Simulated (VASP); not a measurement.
Here is a VASP 6.6.1 calculation.

Contents of INCAR:

```
SYSTEM = NaH6
PREC = Accurate
ENCUT = 500
EDIFF = 1E-6
ISMEAR = 0
SIGMA = 0.1
LREAL = .False.
LASPH = .True.
NELM = 120
ALGO = Normal
ISIF = 2
LWAVE = .False.
LCHARG = .False.
GGA = PE
NBANDS = 16
GGA_COMPAT = .False.
```

KPOINTS

```
Automatic mesh
0
Gamma
  4 4 4
  0 0 0
```

File POSCAR:

```
NaH6
1.0
    3.8343243328      0.0000000000      0.0000000000
    0.0000000000      3.8343243328      0.0000000000
    0.0000000000      0.0000000000      3.8343243328
Na H
1 6
Direct
    0.5000000000      0.5000000000      0.5000000000
    0.0000000000      0.0000000000      0.3903593600
    0.0000000000      0.0000000000      0.6096406400
    0.3903593600      0.0000000000      0.0000000000
    0.6096406400      0.0000000000      0.0000000000
    0.0000000000      0.3903593600      0.0000000000
    0.0000000000      0.6096406400      0.0000000000
```

Potentials or basis: VASP PAW PBE potentials, release 64 (Na_pv, H).

Run with:

```console
$ cat potpaw_PBE.64/Na_pv/POTCAR potpaw_PBE.64/H/POTCAR > POTCAR
$ mpirun -np 1 vasp_std > vasp.out
```

Problem. Estimate the band gap on the k mesh.

Solution. Zero (an odd number of electrons rules out a gap without spin polarisation).

Problem. Predict the pressure.

Solution. -0.2 GPa.

Problem. Estimate the largest force.

Solution. 0.011 eV/Å.

Forces on the atoms (eV/Å):
```
Na   0.000  0.000  0.000
H    0.000  0.000 -0.011
H    0.000  0.000  0.011
H   -0.011  0.000  0.000
H    0.011  0.000  0.000
H    0.000 -0.011  0.000
H    0.000  0.011  0.000
```

Caveat: the k points lie up to 0.41 Å⁻¹ apart, too coarse for converged energies and pressures of a metal; an odd number of electrons without spin polarisation forces a metal; a magnetic or distorted state may lie lower.

Cost: the PBE single point behind this (7 atoms in its input) took 6.4 s of wall time on one MPI rank of Intel Xeon (Emerald Rapids). The host was shared with other jobs.
